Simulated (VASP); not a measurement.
Write the native input for VASP 6.6.1 that does the following.

| Quantity | Value |
| --- | --- |
| Task | relaxation of the atoms |
| Functional | PBE |
| Potentials or basis | VASP PAW PBE potentials, release 64 (W_sv, S) |
| Cutoff | 520 eV |
| k mesh | 9 × 9 × 1 |
| Occupations | gaussian, width 0.1 eV |
| Spin | no spin polarisation |
| Dipole correction | yes |
| Atoms held fixed (from 0) | [0, 1, 2] |
| Further INCAR settings | ALGO = Normal; EDIFF = 1e-07; IBRION = 2; EDIFFG = -0.025; NSW = 36 |
| Atoms held along some axes (from 0) | atom 3 along a and b |

The structure of W3S lies in POSCAR:

```
W3S
1.0
    2.8547213223      0.0000000000      0.0000000000
    0.0000000000      2.8547213223      0.0000000000
    0.0000000000      0.0000000000     19.4446428902
W S
3 1
Selective dynamics
Direct
    0.5000000000      0.5000000000      0.2057121863  F F F
    0.0000000000      0.0000000000      0.3071173012  F F F
    0.5000000000      0.5000000000      0.4085774645  F F F
    0.8333333333      1.0000000000      0.4888052171  F F T
```

These files were run (other wordings do the same):

INCAR

```
PREC = Accurate
ENCUT = 520
EDIFF = 1E-7
ISMEAR = 0
SIGMA = 0.1
LREAL = F
LASPH = T
NELM = 80
ALGO = Normal
ISIF = 2
LWAVE = F
LCHARG = F
LDIPOL = T
IDIPOL = 3
DIPOL = 0.5 0.5 0.353
GGA = PE
IBRION = 2
NSW = 36
EDIFFG = -0.025
```

KPOINTS

```
regular mesh
0
Gamma
  9 9 1
```

Potentials or basis: VASP PAW PBE potentials, release 64 (W_sv, S).

Command:

```console
$ cat potpaw_PBE.64/W_sv/POTCAR potpaw_PBE.64/S/POTCAR > POTCAR
$ mpirun -np 1 vasp_std > vasp.out
```

It gave:

```
Energy gained by relaxing : 7.0 meV/atom
Ionic steps               : 4
Band gap on the k mesh    : zero (bands 24 and 25 overlap by 0.94 eV)
```

Caveat: spin-orbit coupling is left out, which moves the levels of the heavy elements.

It took 14 min on 1 thread of AMD EPYC (Zen 3) (shared host), peak memory 0.31 GiB.
